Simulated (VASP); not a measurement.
Write the native input for VASP 6.6.1 that does the following.

| Property | Result |
| --- | --- |
| Task | single point |
| Functional | PBE |
| Potentials or basis | VASP PAW PBE potentials, release 64 (Fe, Bi_d, O) |
| Cutoff | 520 eV |
| k mesh | 8 × 8 × 12 |
| Occupations | gaussian, width 0.1 eV |
| Spin | collinear spin, ferromagnetic start |
| Starting moments | [2.47, 0.0, 0.0, 0.0, 0.0, 0.0] μB |
| Dipole correction | no |
| Further INCAR settings | ALGO = Normal; EDIFF = 1e-06; NBANDS = 36 |

The structure of FeBiO4 lies in POSCAR:

```
FeBiO4
1.0
    3.3957417844     -3.3476749825      0.0000000000
    3.3957417844      3.3476749825      0.0000000000
    0.0000000000      0.0000000000      3.2607476842
Fe Bi O
1 1 4
Direct
    0.5000000000      0.5000000000      0.5000000000
    0.0000000000      0.0000000000      0.0000000000
    0.3290538017      0.3290538017      0.0000000000
    0.6709461983      0.6709461983      0.0000000000
    0.2253069933      0.7746930067      0.5000000000
    0.7746930067      0.2253069933      0.5000000000
```

These files were run (other wordings do the same):

INCAR

```
  ALGO = Normal
  EDIFF = 1E-6
  ENCUT = 520
  GGA = PE
  ISIF = 2
  ISMEAR = 0
  ISPIN = 2
  KPAR = 4
  LASPH = True
  LCHARG = False
  LMAXMIX = 4
  LORBIT = 11
  LREAL = False
  LWAVE = False
  MAGMOM = 2.47 0 0 0 0 0
  NBANDS = 36
  NELM = 150
  PREC = Accurate
  SIGMA = 0.1
```

KPOINTS

```
k-points
0
Gamma
  8 8 12
```

Potentials or basis: VASP PAW PBE potentials, release 64 (Fe, Bi_d, O).

The run is started by

```sh
$ cat potpaw_PBE.64/Fe/POTCAR potpaw_PBE.64/Bi_d/POTCAR potpaw_PBE.64/O/POTCAR > POTCAR
$ mpirun -np 4 vasp_std > vasp.out
```

Results of the run:

```json
{"Pressure": "0.3 GPa", "Largest force": "0.140 eV/Å", "Net moment": "2.82 μB per cell", "Site moments": "Fe +2.42; Bi +0.01; O +0.05, +0.07 (each value once) μB", "Valence electrons inside the program's atomic spheres": "Fe 7.04; Bi 12.61; O 4.92, 4.99 (each value once)"}
```

Caveat: a cell with one magnetic atom can't hold antiferromagnetic order, which such compounds often take.

It took 5.6 min on 4 MPI ranks on Oxide Virtual Turin-like Processor (shared host), peak memory 0.61 GiB a rank.
